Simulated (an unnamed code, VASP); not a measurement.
One calculation of Re, two programs

File INCAR:

```
  ALGO = Fast
  EDIFF = 1E-6
  ENCUT = 520
  GGA = PE
  ISIF = 2
  ISMEAR = 0
  LASPH = True
  LCHARG = True
  LELF = True
  LREAL = False
  LVHAR = True
  LWAVE = False
  NBANDS = 14
  NELM = 60
  PREC = Accurate
  SIGMA = 0.15
```

The input KPOINTS:

```
k-points
0
Gamma
  18 18 10
```

The input POSCAR:

```
Re
1.0
    2.6361000000      0.0000000000      0.0000000000
   -1.3180500000      2.2829295669      0.0000000000
    0.0000000000      0.0000000000      4.8430000000
Re
2
Direct
    0.3333333333      0.6666666667      0.2500000000
    0.6666666667      0.3333333333      0.7500000000
```

Input for the unnamed code:

```yaml
crystal:
  lattice:
    - [2.6361, 0.0, 0.0]
    - [-1.31805, 2.2829295669, 0.0]
    - [0.0, 0.0, 4.843]
  atoms:
    - { symbol: Re, position: [0.3333333333, 0.6666666667, 0.25] }
    - { symbol: Re, position: [0.6666666667, 0.3333333333, 0.75] }
basis:
  ecutwfc: 420
kpoints:
  mp_grid: { grid: [18, 18, 10] }
hamiltonian:
  xc: pbe
  pseudopotentials: { kind: paw }
scf:
  occupations: { method: gaussian, width: 0.15 }
output:
  forces: true
  stress: true
  eigenvalues: true
```

Alike in both runs: task single point; functional PBE; k mesh 18 × 18 × 10; occupations gaussian, width 0.15 eV; no spin polarisation.

|  | VASP | unnamed code |
| --- | --- | --- |
| version | VASP 6.6.1 | unnamed code |
| potentials or method | VASP PAW PBE potentials, release 64 (Re) | scalar-relativistic, plane waves, PAW |
| plane-wave cutoff (eV) | 520 | 420 |
| valence electrons in the cell | 14 | 30 |

The unnamed code gave:

| Item | Value |
| --- | --- |
| gap on the k mesh at the Fermi level (eV) | none |
| pressure (GPa) | 17.0 |
| traceless stress, the component that is largest in VASP (GPa) | -43.61 |

Estimate VASP's values.

gap on the k mesh at the Fermi level (eV): none; pressure (GPa): 16.6; traceless stress, the component that is largest in VASP (GPa): -43.14.

A gap of «none» marks a metal or a gap that the smearing closes. The functional is the same, so the differences come from potentials, cutoffs and numerics. VASP's potentials hold 14 valence electrons a cell and the unnamed code's 30, so a difference there can come from the potentials and not from the codes.

Spin-orbit coupling is off throughout.

Run times:

- unnamed code: 9.1 s of wall time on 1 thread of an Arm Neoverse N1, started by `dft run input.yaml --threads 1 --pin off --max-ram 2048MiB --backend cpu --events-out ev --progress --plain --runs-dir out`.

Each run was timed once on a host shared with other jobs, which can slow it. A run may also have computed things that aren't shown. The unnamed code was a development build.
